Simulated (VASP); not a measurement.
# Si4Ge (I4/m) in VASP: single point with PBE

Aim: the single point of Si4Ge with PBE.

Everything below comes from runs of VASP 6.6.1. Logs are shortened: lines on timing, memory, paths and dates and some standing lists are left out, and cuts for length are marked.

## Step 1: The cell of the first run

Symmetry: I4/m, No. 87, tetragonal system. The conventional cell has a = 6.290 Å, b = 6.290 Å, c = 3.960 Å, α = 90.00°, β = 90.00°, γ = 90.00°. Within 3.5 Å of Si (site symmetry m) lie 9 Si at 2.69 to 2.88 Å and 3 Ge at 2.82 to 2.83 Å. Ge (site symmetry 4/m) has 12 Si at 2.82 to 2.83 Å within 3.7 Å.

The cell was generated, and may not be a known phase.

## Step 2: Single point, PBE

File INCAR:

```
ALGO     = Normal         # electronic algorithm
EDIFF    = 1E-6           # SCF threshold, eV
ENCUT    = 500            # plane-wave cutoff, eV
GGA      = PE             # functional
GGA_COMPAT= False        
ISIF     = 2              # what is computed and relaxed
ISMEAR   = 0              # smearing method
LASPH    = True           # aspherical terms in the spheres
LCHARG   = False          # write CHGCAR
LREAL    = False          # projectors in reciprocal space
LWAVE    = False          # write WAVECAR
NBANDS   = 23             # bands
NELM     = 120            # most SCF steps
PREC     = Accurate       # precision mode
SIGMA    = 0.2            # smearing width, eV
```

File KPOINTS:

```
k-points
0
Gamma
  5 5 5
```

File POSCAR:

```
Si4Ge
1.0
   -3.1451006143      3.1451006143      1.9798631081
    3.1451006143     -3.1451006143      1.9798631081
    3.1451006143      3.1451006143     -1.9798631081
Si Ge
4 1
Direct
    0.5947099279      0.1916794577      0.7863893855
    0.8083205423      0.5947099279      0.4030304702
    0.4052900721      0.8083205423      0.2136106145
    0.1916794577      0.4052900721      0.5969695298
    0.0000000000      0.0000000000      0.0000000000
```

Potentials or basis: VASP PAW PBE potentials, release 64 (Si, Ge_d).

Launch:

```bash
> cat potpaw_PBE.64/Si/POTCAR potpaw_PBE.64/Ge_d/POTCAR > POTCAR
> mpirun -np 1 vasp_std > vasp.out
```

OUTCAR:

```text
EDIFF = 1E-6
   ENCUT = 500
   GGA = PE
   ISIF = 2
   ISMEAR = 0
   LASPH = True
   LREAL = False
   NELM = 120
   PREC = Accurate

 ion  position               nearest neighbor table
   1  0.595  0.192  0.786-   3 2.69   2 2.75   4 2.75   2 2.75   4 2.75   5 2.82   5 2.83   5 2.83
                             4 2.87   2 2.87   3 2.88   3 2.88
   2  0.808  0.595  0.403-   4 2.69   1 2.75   3 2.75   1 2.75   3 2.75   5 2.82   5 2.83   5 2.83
                             3 2.87   1 2.87   4 2.88   4 2.88
   3  0.405  0.808  0.214-   1 2.69   4 2.75   2 2.75   4 2.75   2 2.75   5 2.82   5 2.83   5 2.83
                             2 2.87   4 2.87   1 2.88   1 2.88
   4  0.192  0.405  0.597-   2 2.69   3 2.75   1 2.75   3 2.75   1 2.75   5 2.82   5 2.83   5 2.83
                             1 2.87   3 2.87   2 2.88   2 2.88
   5  0.000  0.000  0.000-   4 2.82   2 2.82   3 2.82   1 2.82   2 2.83   4 2.83   2 2.83   4 2.83
                             1 2.83   3 2.83   3 2.83   1 2.83

  LATTYP: Found a body centered tetragonal cell.
 ALAT       =     6.2902012286
 C/A-ratio  =     0.6295070813

  Lattice vectors:

 A1 = (  -3.1451006143,   3.1451006143,   1.9798631081)
 A2 = (   3.1451006143,  -3.1451006143,   1.9798631081)
 A3 = (   3.1451006143,   3.1451006143,  -1.9798631081)

Analysis of symmetry for initial positions (statically):
=====================================================================
 Subroutine PRICEL returns:
 Original cell was already a primitive cell.

 Routine SETGRP: Setting up the symmetry group for a
 body centered tetragonal supercell.

 Subroutine GETGRP returns: Found  8 space group operations
 (whereof  8 operations were pure point group operations)
 out of a pool of 16 trial point group operations.

The static configuration has the point symmetry C_4h.

Analysis of symmetry for dynamics (positions and initial velocities):
=====================================================================
 Subroutine PRICEL returns:
 Original cell was already a primitive cell.

 Routine SETGRP: Setting up the symmetry group for a
 body centered tetragonal supercell.

 Subroutine GETGRP returns: Found  8 space group operations
 (whereof  8 operations were pure point group operations)
 out of a pool of 16 trial point group operations.

The dynamic configuration has the point symmetry C_4h.

 Subroutine INISYM returns: Found  8 space group operations
 (whereof  8 operations are pure point group operations),
 and found     1 'primitive' translations

----------------------------------------------------------------------------------------

                                     Primitive cell

  volume of cell :      78.3365

  direct lattice vectors                    reciprocal lattice vectors
    -3.145100614  3.145100614  1.979863108     0.000000000  0.158977426  0.252542713
     3.145100614 -3.145100614  1.979863108     0.158977426  0.000000000  0.252542713
     3.145100614  3.145100614 -1.979863108     0.158977426  0.158977426  0.000000000

  length of vectors
     4.868590522  4.868590522  4.868590522     0.298415220  0.298415220  0.224828032

  position of ions in fractional coordinates (direct lattice)
     0.594709928  0.191679458  0.786389386
     0.808320542  0.594709928  0.403030470
     0.405290072  0.808320542  0.213610614
     0.191679458  0.405290072  0.596969530
     0.000000000  0.000000000  0.000000000

  ion indices of the primitive-cell ions
   primitive index   ion index
                 1           1
                 2           2
                 3           3
                 4           4
                 5           5

----------------------------------------------------------------------------------------

 KPOINTS: k-points

Automatic generation of k-mesh.
 Grid dimensions read from file:
 generate k-points for:    5    5    5

 Generating k-lattice:

  Cartesian coordinates                     Fractional coordinates (reciprocal lattice)
     0.000000000  0.031795485  0.050508543     0.200000000  0.000000000 -0.000000000
     0.031795485  0.000000000  0.050508543     0.000000000  0.200000000 -0.000000000
     0.031795485  0.031795485  0.000000000     0.000000000  0.000000000  0.200000000

  Length of vectors
     0.059683044  0.059683044  0.044965606

  Shift w.r.t. Gamma in fractional coordinates (k-lattice)
     0.000000000  0.000000000  0.000000000

 Subroutine IBZKPT returns following result:
 ===========================================

 Found     21 irreducible k-points:

 Following reciprocal coordinates:
            Coordinates               Weight
  0.000000  0.000000  0.000000      1.000000
  0.200000  0.000000  0.000000      8.000000
  0.400000  0.000000  0.000000      8.000000
  0.200000  0.200000  0.000000      8.000000
  0.400000  0.200000  0.000000      8.000000
 -0.200000 -0.400000 -0.000000      8.000000
[... 13 lines left out ...]
 -0.400000  0.400000  0.400000      4.000000
 -0.400000 -0.400000  0.400000      2.000000
   k-points           NKPTS =     21   k-points in BZ     NKDIM =     21   number of bands    NBANDS=     23
   number of dos      NEDOS =    301   number of ions     NIONS =      5
   total plane-waves  NPLWV =  46656
   dimension x,y,z NGX =    36 NGY =   36 NGZ =   36
   dimension x,y,z NGXF=    72 NGYF=   72 NGZF=   72
   ions per type =               4   1
   NGX,Y,Z   is equivalent  to a cutoff of  12.29, 12.29, 12.29 a.u.
   NGXF,Y,Z  is equivalent  to a cutoff of  24.59, 24.59, 24.59 a.u.
 SYSTEM =  unknown system
   PREC   = accura    normal or accurate (medium, high low for compatibility)
   ISTART =      0    job   : 0-new  1-cont  2-samecut
   ICHARG =      2    charge: 1-file 2-atom 10-const
   ISPIN  =      1    spin polarized calculation?
   LNONCOLLINEAR =      F non collinear calculations
   LSORBIT =      F    spin-orbit coupling
   LASPH  =      T    aspherical Exc in radial PAW
   ENCUT  =  500.0 eV  36.75 Ry    6.06 a.u.   8.88  8.88  8.88*2*pi/ulx,y,z
   NELM   =    120;   NELMIN=  2; NELMDL= -5     # of ELM steps
   EDIFF  = 0.1E-05   stopping-criterion for ELM
   LREAL  =      F    real-space projection
   EDIFFG = 0.1E-04   stopping-criterion for IOM
   NSW    =      0    number of steps for IOM
   IBRION =     -1    ionic relax: 0-MD 1-quasi-New 2-CG
   NFREE  =      0    steps in history (QN), initial steepest desc. (CG)
   ISIF   =      2    stress and relaxation
   ISYM   =      2    0-nonsym 1-usesym 2-fastsym
   POTIM  = 0.5000    time-step for ionic-motion
   TEBEG  =    0.0;   TEEND  =   0.0 temperature during run
   PSTRESS=    0.0 pullay stress
   NELECT =      30.0000    total number of electrons
   NUPDOWN=      -1.0000    fix difference up-down
   EMIN   =  10.00;   EMAX   =-10.00  energy-range for DOS
   EFERMI =   0.00;   METHOD = LEGACY
   ISMEAR =     0;   SIGMA  =   0.20  broadening in eV -4-tet -1-fermi 0-gaus
   EFERMI_NEDOS =   21; number of points for ismear=-14 and -15
   IALGO  =     38    algorithm
   IMIX   =      4    mixing-type and parameters
     AMIX     =   0.40;   BMIX     =  1.00
     AMIX_MAG =   1.60;   BMIX_MAG =  1.00
  volume/ion in A,a.u.               =      15.67       105.73
  Fermi-wavevector in a.u.,A,eV,Ry     =   1.188850  2.246601 19.229998  1.413365
  Thomas-Fermi vector in A             =   2.324971
   LORBIT       =      0    0 simple, 1 ext, 2 COOP (PROOUT), +10 PAW based schemes
   GGA     = PE    functional components
   LHFCALC =     F    Hartree Fock is set to
   AEXX    =    0.0000 exact exchange contribution
   IVDW    =     0    specifies the selected vdW correction
   LEPSILON=     F    determine dielectric tensor
   LRPA    =     F    only Hartree local field effects (RPA)
 non-spin polarized calculation
 Gauss-broadening in eV      SIGMA  =   0.20
  energy-cutoff  :      500.00
  volume of cell :       78.34
 maximum number of plane-waves:      2011
   NGX = 17   NGY = 17   NGZ = 17

 number of electron      30.0000008 magnetization

 Free energy of the ion-electron system (eV)
  ---------------------------------------------------
  ext. energy  EPLUGINS =         0.00000000
  ---------------------------------------------------
  free energy    TOTEN  =       -23.59960837 eV

  energy without entropy =      -23.57292958  energy(sigma->0) =      -23.58626898

 E-fermi :   9.1793     XC(G=0): -11.1496

 val. band max:        9.1635493300   @ k =  -0.2000   0.2000   0.0000
 cond. band min:       9.2381815223   @ k =   0.4000   0.4000   0.0000
 fundamental gap:      0.0746321923
 Fermi energy:         9.1793454569

 k-point     1 :       0.0000    0.0000    0.0000
  band No.  band energies     occupation
      1     -15.6959      2.00000
      2     -15.6958      2.00000
      3     -15.6952      2.00000
      4     -15.6952      2.00000
      5     -15.6900      2.00000
      6      -4.8753      2.00000
[... 15 lines left out ...]
     22      10.3359      0.00000
     23      19.4750      0.00000

 k-point     2 :       0.2000    0.0000    0.0000
  band No.  band energies     occupation
      1     -15.6963      2.00000
      2     -15.6962      2.00000
      3     -15.6955      2.00000
      4     -15.6932      2.00000
      5     -15.6898      2.00000
      6      -4.3562      2.00000
[... 15 lines left out ...]
     22      13.2442      0.00000
     23      15.6973      0.00000

 k-point     3 :       0.4000    0.0000    0.0000
  band No.  band energies     occupation
      1     -15.6980      2.00000
      2     -15.6979      2.00000
      3     -15.6950      2.00000
      4     -15.6895      2.00000
      5     -15.6890      2.00000
      6      -2.8110      2.00000
[... 15 lines left out ...]
     22      14.1075      0.00000
     23      15.8649      0.00000
[... 417 lines left out ...]
 k-point    20 :      -0.4000    0.4000    0.4000
  band No.  band energies     occupation
      1     -15.6960      2.00000
      2     -15.6954      2.00000
      3     -15.6946      2.00000
      4     -15.6946      2.00000
      5     -15.6895      2.00000
      6      -2.5377      2.00000
[... 15 lines left out ...]
     22      12.7549      0.00000
     23      13.1205      0.00000

 k-point    21 :      -0.4000   -0.4000    0.4000
  band No.  band energies     occupation
      1     -15.6957      2.00000
      2     -15.6957      2.00000
      3     -15.6952      2.00000
      4     -15.6934      2.00000
      5     -15.6893      2.00000
      6      -1.1735      2.00000
[... 15 lines left out ...]
     22      13.9635      0.00000
     23      14.1045      0.00000

------------------------ aborting loop because EDIFF is reached ----------------------------------------

  FORCE on cell =-STRESS in cart. coord.  units (eV):
  Direction    XX          YY          ZZ          XY          YZ          ZX
  --------------------------------------------------------------------------------------
  -------------------------------------------------------------------------------------
  Total        0.3497656      0.3497656      0.1168643      0.0000000     -0.0000000      0.0000000
  in kB        7.1535802      7.1535802      2.3901662      0.0000002     -0.0000000      0.0000000
  external PRESSURE =       5.5657756 kB  Pullay stress =       0.0000000 kB

 VOLUME and BASIS-vectors are now :
 -----------------------------------------------------------------------------
  energy-cutoff  :      500.00
  volume of cell :       78.34
      direct lattice vectors                 reciprocal lattice vectors
    -3.145100614  3.145100614  1.979863108     0.000000000  0.158977426  0.252542713
     3.145100614 -3.145100614  1.979863108     0.158977426  0.000000000  0.252542713
     3.145100614  3.145100614 -1.979863108     0.158977426  0.158977426  0.000000000

 POSITION                                       TOTAL-FORCE (eV/Angst)
 -----------------------------------------------------------------------------------
      1.20570      3.74085      0.00000         0.009256     -0.015315      0.000000
      0.59574      1.93940      1.97986        -0.015315     -0.009256      0.000000
      1.93940     -0.59574      1.97986        -0.009256      0.015315     -0.000000
      2.54936      1.20570      0.00000         0.015315      0.009256     -0.000000
      0.00000      0.00000      0.00000        -0.000000     -0.000000     -0.000000
 -----------------------------------------------------------------------------------
    total drift:                               -0.000000     -0.000000     -0.000000

  FREE ENERGIE OF THE ION-ELECTRON SYSTEM (eV)
  ---------------------------------------------------
  free  energy   TOTEN  =       -23.5996083744 eV

  energy  without entropy=      -23.5729295791  energy(sigma->0) =      -23.58626898
```

Run time: 48 s. Hardware: 1 thread of Intel Xeon 8259CL, shared host; peak memory 0.18 GiB.

Results:

| Property | Result |
| --- | --- |
| Free energy | -23.5996 eV |
| Pressure | 0.6 GPa |
| Largest force | 0.018 eV/Å |
| Band gap on the k mesh | zero (bands 15 and 16 overlap by 2.88 eV) |

Forces in eV/Å, atoms in the order of the input:
```
Si   0.009 -0.015  0.000
Si  -0.015 -0.009  0.000
Si  -0.009  0.015  0.000
Si   0.015  0.009  0.000
Ge   0.000  0.000  0.000
```

Caveat: the k points lie up to 0.37 Å⁻¹ apart, too coarse for converged energies and pressures of a metal.

The gap in the log of VASP goes by the Fermi energy; the results here count the filled bands.